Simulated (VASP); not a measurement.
Set up this calculation in VASP 6.6.1, as the native input.

| Property | Result |
| --- | --- |
| Task | single point |
| Functional | PBE |
| Dispersion | D3(BJ) |
| Potentials or basis | VASP PAW PBE potentials, release 64 (As, Sb) |
| Cutoff | 400 eV |
| k mesh | 9 × 9 × 1 |
| Occupations | gaussian, width 0.02 eV |
| Spin | no spin polarisation |
| Dipole correction | yes |
| Further INCAR settings | ALGO = Normal; EDIFF = 1e-06; NBANDS = 12; NELMDL = -8 |

The structure of SbAs lies in POSCAR:

```
SbAs
1.0
    3.8300000000      0.0000000000      0.0000000000
   -1.9150000000      3.3168772965      0.0000000000
    0.0000000000      0.0000000000     28.0000000000
As Sb
1 1
Direct
    0.3333333333      0.6666666667      0.5174464286
    0.6666666667      0.3333333333      0.4825535714
```

These files were run (other wordings do the same):

INCAR

```
SYSTEM = SbAs
PREC     = Accurate       ! precision mode
ENCUT    = 400            ! plane-wave cutoff, eV
EDIFF    = 1E-6           ! SCF threshold, eV
ISMEAR   = 0              ! smearing method
SIGMA    = 0.02           ! smearing width, eV
LREAL    = .FALSE.        ! projectors in reciprocal space
LASPH    = .TRUE.         ! aspherical terms in the spheres
NELM     = 120            ! most SCF steps
ALGO     = Normal         ! electronic algorithm
ISIF     = 2              ! what is computed and relaxed
LWAVE    = .FALSE.        ! write WAVECAR
LCHARG   = .FALSE.        ! write CHGCAR
LDIPOL   = .TRUE.       
IDIPOL   = 3            
DIPOL    = 0.5 0.5 0.500
GGA      = PE             ! functional
IVDW     = 12             ! dispersion correction
NBANDS   = 12             ! bands
GGA_COMPAT= .FALSE.      
NELMDL   = -8
```

KPOINTS

```
regular mesh
0
G
  9 9 1
  0 0 0
```

Potentials or basis: VASP PAW PBE potentials, release 64 (As, Sb).

Launch:

```console
$ cat potpaw_PBE.64/As/POTCAR potpaw_PBE.64/Sb/POTCAR > POTCAR
$ mpirun -np 1 vasp_std > vasp.out
```

It gave:

```
Largest force              : 5.316 eV/Å
Band gap on the k mesh     : zero (filled and empty bands overlap)
Dispersion energy per atom : -0.230 eV
```

Caveat: spin-orbit coupling is left out, which moves the levels of the heavy elements.

Run time: 37 s on 1 thread of Intel(R) Xeon(R) 6975P-C (Granite Rapids) (shared host), peak memory 0.39 GiB.
